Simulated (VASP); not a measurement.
A run of VASP 6.6.1 is set up as follows.

POSCAR

```
GaP
1.0
    0.0000000000      2.7253992947      2.7253992947
    2.6436373158      0.0000000000      2.7253992947
    2.6436373158      2.7253992947      0.0000000000
Ga P
1 1
Direct
    0.0000000000      0.0000000000      0.0000000000
    0.2500000000      0.2500000000      0.2500000000
```

The input INCAR.step1:

```
SYSTEM = GaP
PREC     = Accurate       ! precision mode
ENCUT    = 520            ! plane-wave cutoff, eV
EDIFF    = 1E-5           ! SCF threshold, eV
ISMEAR   = 0              ! smearing method
SIGMA    = 0.01           ! smearing width, eV
LREAL    = .False.        ! projectors in reciprocal space
LASPH    = .True.         ! aspherical terms in the spheres
NELM     = 100            ! most SCF steps
ALGO     = Normal         ! electronic algorithm
ISIF     = 2              ! what is computed and relaxed
LWAVE    = .True.         ! write WAVECAR
LCHARG   = .False.        ! write CHGCAR
NBANDS   = 16             ! bands
GGA      = PE             ! functional
```

The input INCAR.step2:

```
SYSTEM = GaP
PREC     = Accurate       ! precision mode
ENCUT    = 520            ! plane-wave cutoff, eV
EDIFF    = 1E-6           ! SCF threshold, eV
ISMEAR   = 0              ! smearing method
SIGMA    = 0.01           ! smearing width, eV
LREAL    = .False.        ! projectors in reciprocal space
LASPH    = .True.         ! aspherical terms in the spheres
NELM     = 100            ! most SCF steps
ALGO     = Normal         ! electronic algorithm
ISIF     = 2              ! what is computed and relaxed
LWAVE    = .False.        ! write WAVECAR
LCHARG   = .False.        ! write CHGCAR
GGA      = PE             ! functional
LHFCALC  = .True.         ! exact exchange
HFSCREEN = 0.2079         ! screening, 1/A
PRECFOCK = Normal       
NBANDS   = 16             ! bands
ISTART   = 1
```

File KPOINTS:

```
regular mesh
0
Gamma
  6 6 6
  0 0 0
```

Potentials or basis: VASP PAW PBE potentials, release 64 (Ga_d, P).

Command:

```sh
$ cat potpaw_PBE.64/Ga_d/POTCAR potpaw_PBE.64/P/POTCAR > POTCAR
$ cp INCAR.step1 INCAR
$ mpirun -np 1 vasp_std > vasp.out
$ cp INCAR.step2 INCAR
$ mpirun -np 1 vasp_std > vasp.out
```

**Question.** Predict the band gap on the k mesh.

**Answer.** 1.97 eV (least direct gap 2.95 eV).

**Question.** Estimate the pressure.

**Answer.** 3.4 GPa.

Stress tensor (GPa, compression positive):
```
5.01 0.00 0.00
0.00 2.66 0.00
0.00 0.00 2.66
```

Caveat: the cell differs from its parent crystal (uniaxial x strain -3.0%); the cell stands under pressure; the PAW data sets were made with another functional, which shifts forces and pressure a little. A k mesh can miss the band edges.

The HSE06 single point behind this (2 atoms in its input) needed 2.4 h of wall time on one MPI rank of virtual AMD Turin. The host was shared with other jobs.
